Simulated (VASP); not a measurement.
Here is a VASP 6.6.1 calculation.

The input POSCAR:

```
CoO
1.0
    2.8124637417      0.0000000000      0.0000000000
   -1.4062318708      2.4356650476      0.0000000000
    0.0000000000      0.0000000000      5.0182079781
Co O
2 2
Direct
    0.0000000000      0.0000000000      0.0000000000
    0.0000000000      0.0000000000      0.5000000000
    0.3333333333      0.6666666667      0.2500000000
    0.6666666667      0.3333333333      0.7500000000
```

INCAR.step1

```
SYSTEM = CoO
  PREC = Accurate
  ENCUT = 520
  ISMEAR = 0
  SIGMA = 0.1
  LREAL = .False.
  LASPH = .True.
  NELM = 60
  NBANDS = 23
  GGA = PE
  ALGO = Normal
  EDIFF = 1E-4
  LWAVE = .True.
  LCHARG = .False.
```

INCAR.step2

```
SYSTEM = CoO
  PREC = Accurate
  ENCUT = 520
  EDIFF = 1E-7
  ISMEAR = 0
  SIGMA = 0.1
  LREAL = .False.
  LASPH = .True.
  NELM = 60
  ALGO = Normal
  ISIF = 2
  LWAVE = .False.
  LCHARG = .True.
  METAGGA = R2SCAN
  LMIXTAU = .True.
  LELF = .True.
  LVHAR = .True.
  NBANDS = 23
  ISTART = 1
```

File KPOINTS:

```
regular mesh
0
Gamma
  18 18 8
  0 0 0
```

Potentials or basis: VASP PAW PBE potentials, release 64 (Co, O).

Launch:

```console
$ cat potpaw_PBE.64/Co/POTCAR potpaw_PBE.64/O/POTCAR > POTCAR
$ cp INCAR.step1 INCAR
$ mpirun -np 1 vasp_std > vasp.out
$ cp INCAR.step2 INCAR
$ mpirun -np 1 vasp_std > vasp.out
```

Question: Predict the band gap on the k mesh.

Answer: Zero (bands 15 and 16 overlap by 1.12 eV).

Question: Estimate the pressure.

Answer: -4.8 GPa.

Stress tensor (GPa, compression positive):
```
-4.79  0.00  0.00
 0.00 -4.79  0.00
 0.00  0.00 -4.89
```

Caveat: the cell stands under tension; the PAW data sets were made with another functional, which shifts forces and pressure a little; the run has no spin polarisation; semilocal functionals often make such compounds metallic where correlation or magnetic order opens a gap, which also shifts bond lengths. Spin polarisation is off, so any magnetic state and its effect on volume and gap are missing.

The r2SCAN single point behind this (4 atoms in its input) took 9.3 min of wall time on one MPI rank of Intel Xeon Platinum 8259CL (Skylake/Cascade Lake). The host was shared, so the time is rough.
